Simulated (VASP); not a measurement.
Wanted: the native input for a VASP 6.6.1 run.

```yaml
Task: single point
Functional: PBE
Potentials_or_basis: VASP PAW PBE potentials, release 64 (P)
Cutoff: 500 eV
k_mesh: 6 × 6 × 4
Occupations: gaussian, width 0.1 eV
Spin: no spin polarisation
Dipole_correction: no
Further_INCAR_settings: ALGO = Normal; EDIFF = 1e-06; NBANDS = 14
```

The structure of P lies in POSCAR:

```
P
1.0
    3.3446491678     -0.0000000028      0.0000000000
   -1.6723245815      2.8965511475      0.0000000000
    0.0000000000      0.0000000000      4.9121968344
P
3
Direct
    0.0000000000      0.5000000000      0.6666666667
    0.5000000000      0.5000000000      0.3333333333
    0.5000000000      0.0000000000      0.0000000000
```

These files were run (other wordings do the same):

INCAR

```
PREC = Accurate
ENCUT = 500
EDIFF = 1E-6
ISMEAR = 0
SIGMA = 0.1
LREAL = False
LASPH = True
NELM = 120
ALGO = Normal
ISIF = 2
LWAVE = False
LCHARG = False
GGA = PE
NBANDS = 14
GGA_COMPAT = False
```

KPOINTS

```
Automatic mesh
0
Gamma
  6 6 4
```

Potentials or basis: VASP PAW PBE potentials, release 64 (P).

Command:

```console
$ cat potpaw_PBE.64/P/POTCAR > POTCAR
$ mpirun -np 1 vasp_std > vasp.out
```

Results of the run:

The pressure is -0.1 GPa.

Caveat: the k points lie up to 0.36 Å⁻¹ apart.

It used 14 s of CPU time on 1 thread of Intel Xeon 8259CL, on a shared host.
